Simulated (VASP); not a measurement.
# InSb in VASP: single point with r2SCAN

Aim: the single point of InSb with r2SCAN.

All numbers are computed with VASP 6.6.1; they aren't measurements. Logs are shortened: lines on timing, memory, paths and dates and some standing lists are left out, and cuts for length are marked.

**1. The cell of the first run**

The cell holds a slab with vacuum, 8 atoms: a = 4.635 Å, b = 6.555 Å, c = 21.953 Å, α = 90.00°, β = 90.00°, γ = 90.00°.

**2. Single point, r2SCAN**

Input file POSCAR:

```
InSb
1.0
    4.6351943571      0.0000000000      0.0000000000
    0.0000000000      6.5551547240      0.0000000000
    0.0000000000      0.0000000000     21.9527915356
In Sb
4 4
Direct
    0.5000000000      0.5000000000      0.3416422002
    0.0000000000      0.0000000000      0.4472140667
    0.5000000000      0.5000000000      0.5527859333
    0.0000000000      0.0000000000      0.6583577998
    0.0000000000      0.2500000000      0.3416422002
    0.5000000000      0.7500000000      0.4472140667
    0.0000000000      0.2500000000      0.5527859333
    0.5000000000      0.7500000000      0.6583577998
```

Input file INCAR.step1:

```
PREC     = Accurate       # precision mode
ENCUT    = 440            # plane-wave cutoff, eV
ISMEAR   = 0              # smearing method
SIGMA    = 0.1            # smearing width, eV
LREAL    = False          # projectors in reciprocal space
LASPH    = True           # aspherical terms in the spheres
NELM     = 120            # most SCF steps
LDIPOL   = True         
IDIPOL   = 3            
DIPOL    = 0.5 0.5 0.500
NBANDS   = 46             # bands
GGA      = PE             # functional
ALGO     = Normal         # electronic algorithm
EDIFF    = 1E-5           # SCF threshold, eV
LWAVE    = True           # write WAVECAR
LCHARG   = False          # write CHGCAR
GGA_COMPAT= False        
NELMDL   = -8
```

Input file INCAR.step2:

```
PREC     = Accurate       # precision mode
ENCUT    = 440            # plane-wave cutoff, eV
EDIFF    = 1E-6           # SCF threshold, eV
ISMEAR   = 0              # smearing method
SIGMA    = 0.1            # smearing width, eV
LREAL    = False          # projectors in reciprocal space
LASPH    = True           # aspherical terms in the spheres
NELM     = 120            # most SCF steps
ALGO     = Normal         # electronic algorithm
ISIF     = 2              # what is computed and relaxed
LWAVE    = False          # write WAVECAR
LCHARG   = True           # write CHGCAR
LDIPOL   = True         
IDIPOL   = 3            
DIPOL    = 0.5 0.5 0.500
METAGGA  = R2SCAN         # meta-GGA
LMIXTAU  = True         
LELF     = True           # ELF
LVHAR    = True         
LVACPOTAV= True         
NBANDS   = 46             # bands
ISTART   = 1            
GGA_COMPAT= False
```

Input file KPOINTS:

```
regular mesh
0
Gamma
  8 6 1
```

Potentials or basis: VASP PAW PBE potentials, release 64 (In_d, Sb).

The run is started by

```sh
$ cat potpaw_PBE.64/In_d/POTCAR potpaw_PBE.64/Sb/POTCAR > POTCAR
$ cp INCAR.step1 INCAR
$ mpirun -np 1 vasp_std > vasp.out
$ cp INCAR.step2 INCAR
$ mpirun -np 1 vasp_std > vasp.out
```

OUTCAR:

```text
PREC = Accurate
   ENCUT = 440
   EDIFF = 1E-6
   ISMEAR = 0
   LREAL = False
   LASPH = True
   NELM = 120
   ISIF = 2
   METAGGA = R2SCAN
   ISTART = 1

 ion  position               nearest neighbor table
   1  0.500  0.500  0.342-   6 2.84   5 2.84   5 2.84
   2  0.000  0.000  0.447-   5 2.84   6 2.84   6 2.84   7 2.84
   3  0.500  0.500  0.553-   8 2.84   7 2.84   7 2.84   6 2.84
   4  0.000  0.000  0.658-   7 2.84   8 2.84   8 2.84
   5  0.000  0.250  0.342-   2 2.84   1 2.84   1 2.84
   6  0.500  0.750  0.447-   1 2.84   2 2.84   2 2.84   3 2.84
   7  0.000  0.250  0.553-   4 2.84   3 2.84   3 2.84   2 2.84
   8  0.500  0.750  0.658-   3 2.84   4 2.84   4 2.84

  LATTYP: Found a simple orthorhombic cell.
 ALAT       =     4.6351943571
 B/A-ratio  =     1.4142135624
 C/A-ratio  =     4.7361102565

  Lattice vectors:

 A1 = (   4.6351943571,   0.0000000000,   0.0000000000)
 A2 = (   0.0000000000,   6.5551547240,   0.0000000000)
 A3 = (   0.0000000000,   0.0000000000,  21.9527915356)

Analysis of symmetry for initial positions (statically):
=====================================================================
 Subroutine PRICEL returns:
 Original cell was already a primitive cell.

 Routine SETGRP: Setting up the symmetry group for a
 simple orthorhombic supercell.

 Subroutine GETGRP returns: Found  4 space group operations
 (whereof  2 operations were pure point group operations)
 out of a pool of  8 trial point group operations.

The static configuration has the point symmetry C_1h.
 The point group associated with its full space group is C_2v.

Analysis of symmetry for dynamics (positions and initial velocities):
=====================================================================
 Subroutine PRICEL returns:
 Original cell was already a primitive cell.

 Routine SETGRP: Setting up the symmetry group for a
 simple orthorhombic supercell.

 Subroutine GETGRP returns: Found  4 space group operations
 (whereof  2 operations were pure point group operations)
 out of a pool of  8 trial point group operations.

The dynamic configuration has the point symmetry C_1h.
 The point group associated with its full space group is C_2v.

 Subroutine INISYM returns: Found  4 space group operations
 (whereof  2 operations are pure point group operations),
 and found     1 'primitive' translations

----------------------------------------------------------------------------------------

                                     Primitive cell

  volume of cell :     667.0228

  direct lattice vectors                    reciprocal lattice vectors
     4.635194357  0.000000000  0.000000000     0.215740684  0.000000000  0.000000000
     0.000000000  6.555154724  0.000000000     0.000000000  0.152551700  0.000000000
     0.000000000  0.000000000 21.952791536     0.000000000  0.000000000  0.045552293

  length of vectors
     4.635194357  6.555154724 21.952791536     0.215740684  0.152551700  0.045552293

  position of ions in fractional coordinates (direct lattice)
     0.500000000  0.500000000  0.341642200
     0.000000000  0.000000000  0.447214067
     0.500000000  0.500000000  0.552785933
     0.000000000  0.000000000  0.658357800
     0.000000000  0.250000000  0.341642200
     0.500000000  0.750000000  0.447214067
     0.000000000  0.250000000  0.552785933
     0.500000000  0.750000000  0.658357800

  ion indices of the primitive-cell ions
   primitive index   ion index
                 1           1
                 2           2
                 3           3
                 4           4
                 5           5
                 6           6
                 7           7
                 8           8

----------------------------------------------------------------------------------------

 KPOINTS: regular mesh

Automatic generation of k-mesh.
 Grid dimensions read from file:
 generate k-points for:    8    6    1

 Generating k-lattice:

  Cartesian coordinates                     Fractional coordinates (reciprocal lattice)
     0.026967585  0.000000000  0.000000000     0.125000000  0.000000000  0.000000000
     0.000000000  0.025425283  0.000000000     0.000000000  0.166666667  0.000000000
     0.000000000  0.000000000  0.045552293     0.000000000  0.000000000  1.000000000

  Length of vectors
     0.026967585  0.025425283  0.045552293

  Shift w.r.t. Gamma in fractional coordinates (k-lattice)
     0.000000000  0.000000000  0.000000000

 Subroutine IBZKPT returns following result:
 ===========================================

 Found     20 irreducible k-points:

 Following reciprocal coordinates:
            Coordinates               Weight
  0.000000  0.000000  0.000000      1.000000
  0.125000  0.000000  0.000000      2.000000
  0.250000  0.000000  0.000000      2.000000
  0.375000  0.000000  0.000000      2.000000
  0.500000  0.000000  0.000000      1.000000
  0.000000  0.166667  0.000000      2.000000
[... 12 lines left out ...]
  0.375000  0.500000  0.000000      2.000000
  0.500000  0.500000  0.000000      1.000000
   k-points           NKPTS =     20   k-points in BZ     NKDIM =     20   number of bands    NBANDS=     46
   number of dos      NEDOS =    301   number of ions     NIONS =      8
   total plane-waves  NPLWV = 230400
   dimension x,y,z NGX =    32 NGY =   48 NGZ =  150
   dimension x,y,z NGXF=    64 NGYF=   96 NGZF=  300
   ions per type =               4   4
   NGX,Y,Z   is equivalent  to a cutoff of  11.48, 12.17, 11.36 a.u.
   NGXF,Y,Z  is equivalent  to a cutoff of  22.95, 24.35, 22.72 a.u.
 SYSTEM =  unknown system
   PREC   = accura    normal or accurate (medium, high low for compatibility)
   ISTART =      1    job   : 0-new  1-cont  2-samecut
   ICHARG =      0    charge: 1-file 2-atom 10-const
   ISPIN  =      1    spin polarized calculation?
   LNONCOLLINEAR =      F non collinear calculations
   LSORBIT =      F    spin-orbit coupling
   LASPH  =      T    aspherical Exc in radial PAW
   ENCUT  =  440.0 eV  32.34 Ry    5.69 a.u.   7.93 11.21 37.55*2*pi/ulx,y,z
   NELM   =    120;   NELMIN=  2; NELMDL=  0     # of ELM steps
   EDIFF  = 0.1E-05   stopping-criterion for ELM
   LREAL  =      F    real-space projection
   EDIFFG = 0.1E-04   stopping-criterion for IOM
   NSW    =      0    number of steps for IOM
   IBRION =     -1    ionic relax: 0-MD 1-quasi-New 2-CG
   NFREE  =      0    steps in history (QN), initial steepest desc. (CG)
   ISIF   =      2    stress and relaxation
   ISYM   =      2    0-nonsym 1-usesym 2-fastsym
   POTIM  = 0.5000    time-step for ionic-motion
   TEBEG  =    0.0;   TEEND  =   0.0 temperature during run
   PSTRESS=    0.0 pullay stress
   NELECT =      72.0000    total number of electrons
   NUPDOWN=      -1.0000    fix difference up-down
   EMIN   =  10.00;   EMAX   =-10.00  energy-range for DOS
   EFERMI =   0.00;   METHOD = LEGACY
   ISMEAR =     0;   SIGMA  =   0.10  broadening in eV -4-tet -1-fermi 0-gaus
   EFERMI_NEDOS =   21; number of points for ismear=-14 and -15
   IALGO  =     38    algorithm
   IMIX   =      4    mixing-type and parameters
     AMIX     =   0.40;   BMIX     =  1.00
     AMIX_MAG =   1.60;   BMIX_MAG =  1.00
  volume/ion in A,a.u.               =      83.38       562.66
  Fermi-wavevector in a.u.,A,eV,Ry     =   0.779481  1.473005  8.266769  0.607590
  Thomas-Fermi vector in A             =   1.882594
   LORBIT       =      0    0 simple, 1 ext, 2 COOP (PROOUT), +10 PAW based schemes
   METAGGA = R2SCAN    functional components
   LHFCALC =     F    Hartree Fock is set to
   AEXX    =    0.0000 exact exchange contribution
   IVDW    =     0    specifies the selected vdW correction
   LEPSILON=     F    determine dielectric tensor
   LRPA    =     F    only Hartree local field effects (RPA)
 non-spin polarized calculation
 Gauss-broadening in eV      SIGMA  =   0.10
  energy-cutoff  :      440.00
  volume of cell :      667.02
 maximum number of plane-waves:     14044
 NGX is ok and might be reduce to    32

 dipolmoment           0.000000      0.000000      0.000000 electrons x Angstroem

 number of electron      71.9999952 magnetization

 dipolmoment           0.000000      0.000000     -0.000000 electrons x Angstroem

 Free energy of the ion-electron system (eV)
  ---------------------------------------------------
  ext. energy  EPLUGINS =         0.00000000
  ---------------------------------------------------
  free energy    TOTEN  =      -192.21123514 eV

  energy without entropy =     -192.21123107  energy(sigma->0) =     -192.21123310

 E-fermi :  -0.5400     XC(G=0):  -4.3440

 val. band max:       -0.7938971964   @ k =   0.0000   0.0000   0.0000
 cond. band min:      -0.2597126392   @ k =   0.2500   0.0000   0.0000
 fundamental gap:      0.5341845572
 Fermi energy:        -0.5400161509

 k-point     1 :       0.0000    0.0000    0.0000
  band No.  band energies     occupation
      1     -15.8867      2.00000
      2     -15.8852      2.00000
      3     -15.8851      2.00000
      4     -15.8823      2.00000
      5     -15.8286      2.00000
      6     -15.8285      2.00000
[... 38 lines left out ...]
     45       3.4439      0.00000
     46       3.5638      0.00000

 k-point     2 :       0.1250    0.0000    0.0000
  band No.  band energies     occupation
      1     -15.8861      2.00000
      2     -15.8839      2.00000
      3     -15.8834      2.00000
      4     -15.8817      2.00000
      5     -15.8331      2.00000
      6     -15.8326      2.00000
[... 38 lines left out ...]
     45       2.9376      0.00000
     46       3.6272      0.00000

 k-point     3 :       0.2500    0.0000    0.0000
  band No.  band energies     occupation
      1     -15.8861      2.00000
      2     -15.8843      2.00000
      3     -15.8778      2.00000
      4     -15.8772      2.00000
      5     -15.8436      2.00000
      6     -15.8424      2.00000
[... 822 lines left out ...]
     45       3.8753      0.00000
     46       3.8753      0.00000

 k-point    20 :       0.5000    0.5000    0.0000
  band No.  band energies     occupation
      1     -15.8836      2.00000
      2     -15.8836      2.00000
      3     -15.8644      2.00000
      4     -15.8644      2.00000
      5     -15.8612      2.00000
      6     -15.8612      2.00000
[... 38 lines left out ...]
     45       3.7585      0.00000
     46       3.7585      0.00000

------------------------ aborting loop because EDIFF is reached ----------------------------------------

  FORCE on cell =-STRESS in cart. coord.  units (eV):
  Direction    XX          YY          ZZ          XY          YZ          ZX
  --------------------------------------------------------------------------------------
  -------------------------------------------------------------------------------------
  Total       -1.4540078     -1.2854450      0.8791367      0.0000000      0.0000000      0.0000000
  in kB       -3.4925020     -3.0876170      2.1116715      0.0000000      0.0000000      0.0000000
  external PRESSURE =      -1.4894825 kB  Pullay stress =       0.0000000 kB

 VOLUME and BASIS-vectors are now :
 -----------------------------------------------------------------------------
  energy-cutoff  :      440.00
  volume of cell :      667.02
      direct lattice vectors                 reciprocal lattice vectors
     4.635194357  0.000000000  0.000000000     0.215740684  0.000000000  0.000000000
     0.000000000  6.555154724  0.000000000     0.000000000  0.152551700  0.000000000
     0.000000000  0.000000000 21.952791536     0.000000000  0.000000000  0.045552293

 POSITION                                       TOTAL-FORCE (eV/Angst)
 -----------------------------------------------------------------------------------
      2.31760      3.27758      7.50000         0.000000     -0.578704      0.890436
      0.00000      0.00000      9.81760         0.000000      0.063817      0.001861
      2.31760      3.27758     12.13519         0.000000      0.063817     -0.001861
      0.00000      0.00000     14.45279         0.000000     -0.578704     -0.890436
      0.00000      1.63879      7.50000         0.000000      0.040365     -0.883390
      2.31760      4.91637      9.81760         0.000000      0.474522     -0.401718
      0.00000      1.63879     12.13519         0.000000      0.474522      0.401718
      2.31760      4.91637     14.45279         0.000000      0.040365      0.883390
 -----------------------------------------------------------------------------------
    total drift:                                0.000000     -0.001439      0.000000

  FREE ENERGIE OF THE ION-ELECTRON SYSTEM (eV)
  ---------------------------------------------------
  free  energy   TOTEN  =      -192.2112351374 eV

  energy  without entropy=     -192.2112310683  energy(sigma->0) =     -192.21123310

 vacuum level on the upper side and lower side of the slab         3.810         3.810
```

Wall time 74 min (1 thread of Oxide Virtual Turin-like, shared host); peak memory 0.76 GiB.

What came out:

```yaml
Free_energy: -192.2112 eV
Largest_force: 1.062 eV/Å
Band_gap_on_the_k_mesh: 0.53 eV (least direct gap 0.58 eV)
```

Forces on the atoms (eV/Å):
```
In   0.000 -0.579  0.890
In   0.000  0.064  0.002
In   0.000  0.064 -0.002
In   0.000 -0.579 -0.890
Sb   0.000  0.040 -0.883
Sb   0.000  0.475 -0.402
Sb   0.000  0.475  0.402
Sb   0.000  0.040  0.883
```

Caveat: semilocal functionals underestimate gaps, and a narrow one can read as zero; the PAW data sets were made with another functional, which shifts forces and pressure a little; spin-orbit coupling is left out, which moves the levels of the heavy elements.
